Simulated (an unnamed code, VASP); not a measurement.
**AlGaN2 in VASP and in the unnamed code**

POSCAR

```
AlGaN2
1.0
    3.1722858192      0.0000000000      0.0000000000
    0.0000000000      3.1722858192      0.0000000000
    0.0000000000      0.0000000000      4.4238379400
Al Ga N
1 1 2
Direct
    0.5000000000      0.5000000000      0.5000000000
    0.0000000000      0.0000000000      0.0000000000
    0.5000000000      0.0000000000      0.7382648100
    0.0000000000      0.5000000000      0.2617351900
```

File INCAR.step1:

```
SYSTEM = AlGaN2
PREC = Accurate ; ENCUT = 1460
ISMEAR = 0 ; SIGMA = 0.05
LREAL = .FALSE. ; LASPH = .TRUE.
NELM = 120 ; NBANDS = 21
GGA = PE ; ALGO = Normal
EDIFF = 1E-5 ; LWAVE = .TRUE.
LCHARG = .FALSE. ; GGA_COMPAT = .FALSE.
```

Contents of INCAR.step2:

```
SYSTEM = AlGaN2
PREC = Accurate ; ENCUT = 1460
EDIFF = 1E-6 ; ISMEAR = 0
SIGMA = 0.05 ; LREAL = .FALSE.
LASPH = .TRUE. ; NELM = 120
ALGO = Normal ; ISIF = 2
LWAVE = .FALSE. ; LCHARG = .FALSE.
METAGGA = R2SCAN ; LMIXTAU = .TRUE.
NBANDS = 21 ; ISTART = 1
GGA_COMPAT = .FALSE.
```

The input KPOINTS:

```
regular mesh
0
G
  8 8 6
  0 0 0
```

Input for the unnamed code:

```yaml
crystal:
  lattice:
    - [3.1722858192, 0.0, 0.0]
    - [0.0, 3.1722858192, 0.0]
    - [0.0, 0.0, 4.42383794]
  atoms:
    - { symbol: Al, position: [0.5, 0.5, 0.5] }
    - { symbol: Ga, position: [0.0, 0.0, 0.0] }
    - { symbol: "N", position: [0.5, 0.0, 0.73826481] }
    - { symbol: "N", position: [0.0, 0.5, 0.26173519] }
basis:
  ecutwfc: 500
kpoints:
  mp_grid: { grid: [8, 8, 6] }
hamiltonian:
  xc: r2scan
scf:
  occupations: { method: gaussian, width: 0.05 }
output:
  forces: true
  stress: true
  eigenvalues: true
  write_density: true
  write_potential: true
  elf: true
  volumetric_format: npy
```

Change from the starting cell: strain +0.0100 x Voigt [1, 1, 0, 0, 0, 0], atoms carried along.

Alike in both runs: task single point; functional r2SCAN; k mesh 8 × 8 × 6; occupations gaussian, width 0.05 eV; no spin polarisation.

|  | VASP | unnamed code |
| --- | --- | --- |
| version | VASP 6.6.1 | unnamed code |
| potentials or method | VASP PAW PBE potentials, release 64 (Al, Ga_d, N_h) | scalar-relativistic, plane waves, PAW |
| plane-wave cutoff (eV) | 1460 | 500 |
| valence electrons in the cell | 26 | 26 |

The unnamed code gave:

* gap on the k mesh at the Fermi level (eV): 3.21
* least direct gap on the mesh (eV): 3.21
* pressure (GPa): -4.3
* traceless stress, the component that is largest in VASP (GPa): 0.93
* rms of the force components (eV/Å): 0.031

Estimate VASP's values.

gap on the k mesh at the Fermi level (eV): 3.22; least direct gap on the mesh (eV): 3.22; pressure (GPa): -4.0; traceless stress, the component that is largest in VASP (GPa): 0.96; rms of the force components (eV/Å): 0.005.

VASP's potentials were made for PBE, not for r2SCAN. Atom by atom the forces differ by 0.035 eV/Å (rms over components). The functional is the same, so the differences come from potentials, cutoffs and numerics.

Cost of the runs:

- unnamed code: 6.2 s of wall time on 1 thread of an Intel Xeon 6975P-C (Granite Rapids), started by `dft run input.yaml --threads 1 --pin off --max-ram 2560MiB --backend cpu --events-out ev --progress --plain --runs-dir out`.

Each run was timed once on a host shared with other jobs, which can slow it. A run may also have computed things that aren't shown. The unnamed code was a development build.
